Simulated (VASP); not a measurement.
CaMg2, 6 atoms in the cell. It takes space group Pm (No. 6, monoclinic). Conventional cell: a = 6.005 Å, b = 5.535 Å, c = 6.005 Å, α = 90.00°, β = 120.00°, γ = 90.00°. Within 4.5 Å of Ca (site symmetry m) lie 3 Ca at 3.42 to 3.57 Å and 9 Mg at 3.46 to 3.47 Å. Within 4.4 Å of Ca (site symmetry m) lie 9 Mg at 3.37 to 3.52 Å and 3 Ca at 3.42 to 3.57 Å. Within 4.2 Å of Mg (site symmetry m) lie 8 Mg at 3.21 to 3.60 Å and 4 Ca at 3.46 to 3.51 Å. Mg (site symmetry m) has 8 Mg at 3.21 to 3.60 Å and 4 Ca at 3.41 to 3.46 Å within 4.2 Å. Within 4.2 Å of Mg (site symmetry m) lie 8 Mg at 3.21 to 3.60 Å and 4 Ca at 3.46 to 3.47 Å. Mg (site symmetry m) has 6 Mg at 3.33 Å and 6 Ca at 3.37 to 3.52 Å within 4.4 Å. 

| Property | Result |
| --- | --- |
| Program | VASP 6.6.1 |
| Task | single point |
| Functional | LDA |
| Potentials or basis | VASP PAW LDA potentials, release 64 (Ca_sv, Mg) |
| Cutoff | 520 eV |
| k mesh | 4 × 4 × 4 |
| Occupations | fermi-dirac, width 0.1 eV |
| Spin | no spin polarisation |
| Dipole correction | no |
| Further INCAR settings | ALGO = Normal; EDIFF = 1e-06; NBANDS = 23 |

Potentials or basis: VASP PAW LDA potentials, release 64 (Ca_sv, Mg).

Launch:

```bash
$ cat potpaw_LDA.64/Ca_sv/POTCAR potpaw_LDA.64/Mg/POTCAR > POTCAR
$ mpirun -np 1 vasp_std > vasp.out
```

Hardware: 1 thread of Intel(R) Xeon(R) Platinum 8259CL CPU @ 2.50GHz (Skylake/Cascade Lake) (shared host).

Question: How long does it take, and how much memory?

Answer: It took 86 s on 1 thread of Intel(R) Xeon(R) Platinum 8259CL CPU @ 2.50GHz (Skylake/Cascade Lake) (shared host), peak memory 0.3 GiB. Counts: scf iterations 12, k points 30.
